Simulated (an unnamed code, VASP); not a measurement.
Ba: VASP beside the unnamed code

```
CELL_PARAMETERS angstrom
2.08643 -3.61504 0.00000
2.08643 3.61504 0.00000
0.00000 0.00000 3.84692
ATOMIC_POSITIONS crystal
Ba 0.00000 0.00000 0.00000
```

Alike in both runs: functional PBE; dispersion D3(BJ); k mesh 12 × 12 × 8; occupations gaussian, width 0.1 eV; no spin polarisation.

The unnamed code relaxed the structure, and its values are those at the end. VASP's run is a single point on that final structure, the one shown.

```csv
,VASP,unnamed code
version,VASP 6.6.1,unnamed code
potentials or method,"VASP PAW PBE potentials, release 64 (Ba_sv)","scalar-relativistic, plane waves, PAW"
plane-wave cutoff (eV),520,420
valence electrons in the cell,10,10
```

|  | VASP | unnamed code | unnamed code less VASP |
| --- | --- | --- | --- |
| gap on the k mesh at the Fermi level (eV) | none | none | - |
| pressure (GPa) | 0.1 | 0.0 | -0.13 |

A gap of «none» marks a metal or a gap that the smearing closes.

Neither program's run includes spin-orbit coupling.

Time and hardware:

- unnamed code: 290 s of wall time on 1 thread of an Arm Neoverse N1, started by `dft run input.yaml --threads 1 --pin off --max-ram 3072MiB --backend cpu --events-out ev --progress --plain --runs-dir out`.

Each time is that of a single run on a shared host, so it is rough. The unnamed code's time covers its whole relaxation, of 12 steps. The unnamed code was a development build.
